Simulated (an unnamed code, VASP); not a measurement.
**CoO: VASP beside the unnamed code**

```
Co O
1.0
     0.00000    2.15955    2.15955
     2.15955    0.00000    2.15955
     2.15955    2.15955    0.00000
Co O
1 1
Direct
  0.00000 0.00000 0.00000
  0.50000 0.50000 0.50000
```

Alike in both runs: task single point; functional PBE; k mesh 11 × 11 × 11; occupations fermi-dirac, width 0.05 eV; collinear spin.

```csv
,VASP,unnamed code
version,VASP 6.6.1,unnamed code
potentials or method,"VASP PAW PBE potentials, release 64 (Co_sv, O)",unnamed-code PAW
plane-wave cutoff (eV),700,420
valence electrons in the cell,23,23
```

```csv
,VASP,unnamed code,unnamed code less VASP
gap on the k mesh at the Fermi level (eV),none,none,-
pressure (GPa),-8.9,-7.9,+1.00
net moment per atom (μB),1.49,1.49,+0.001
size of the moment on the site where the two differ most (μB),0.31,0.33,+0.025
```

Site moments also hang on the region over which each program counts them. A gap of «none» marks a metal or a gap that the smearing closes.

Cost of the runs:

- unnamed code: 2.8 s of wall time on 2 threads of an Arm Neoverse V1, started by `dft run input.yaml --threads 2 --pin off --max-ram 5632MiB --backend cpu --events-out ev --progress --plain --runs-dir out`.

Each time is that of a single run on a shared host, so it is rough. A run may also have computed things that aren't shown. The unnamed code was a development build.
